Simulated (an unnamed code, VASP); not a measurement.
**BeH2 in VASP and in the unnamed code**

```
Be H
1.0
     3.92453    0.00000    0.00000
     0.00000    6.11774    0.00000
     0.00000    0.00000    5.69844
Be H
6 12
Direct
  0.75000 0.30462 0.11960
  0.25000 0.69538 0.88040
  0.25000 0.30462 0.88040
  0.75000 0.69538 0.11960
  0.25000 0.00000 0.61894
  0.75000 0.00000 0.38106
  0.00000 0.32319 0.00000
  0.50000 0.32319 0.00000
  0.75000 0.50000 0.14141
  0.75000 0.11608 0.29787
  0.25000 0.50000 0.85859
  0.50000 0.67681 0.00000
  0.00000 0.67681 0.00000
  0.25000 0.88392 0.70213
  0.25000 0.11608 0.70213
  0.75000 0.88392 0.29787
  0.50000 0.00000 0.50000
  0.00000 0.00000 0.50000
```

Alike in both runs: task single point; functional PBE; k mesh 4 × 4 × 4; occupations gaussian, width 0.1 eV; no spin polarisation.

```csv
,VASP,unnamed code
version,VASP 6.6.1,unnamed code
potentials or method,"VASP PAW PBE potentials, release 64 (Be, H), cutoff 520 eV","scalar-relativistic, plane waves, PAW"
valence electrons in the cell,24,24
```

|  | VASP | unnamed code | unnamed code less VASP |
| --- | --- | --- | --- |
| gap on the k mesh at the Fermi level (eV) | 4.50 | 4.51 | +0.014 |
| least direct gap on the mesh (eV) | 4.81 | 4.81 | +0.001 |
| rms of the force components (eV/Å) | 7.302 | 7.463 | +0.1609 |

Atom by atom the forces differ by 0.171 eV/Å (rms over components). With one functional, cell and mesh, what is left measures potentials, basis and numerics.

Run times:

|  | VASP | unnamed code |
| --- | --- | --- |
| wall time | not given | 5.9 s |
| run on | 1 core | 1 thread |
| processor | virtual AMD Turin | Intel Xeon Platinum 8488C (Sapphire Rapids) |
| launch command | `mpirun -np 1 vasp_std > vasp.out` | `dft run input.yaml --threads 1 --pin off --max-ram 2560MiB --backend cpu --events-out ev --progress --plain --runs-dir out` |

Each time is that of a single run on a host shared with other jobs, which can slow it. A run may also have computed things that aren't shown. The unnamed code was a development build.
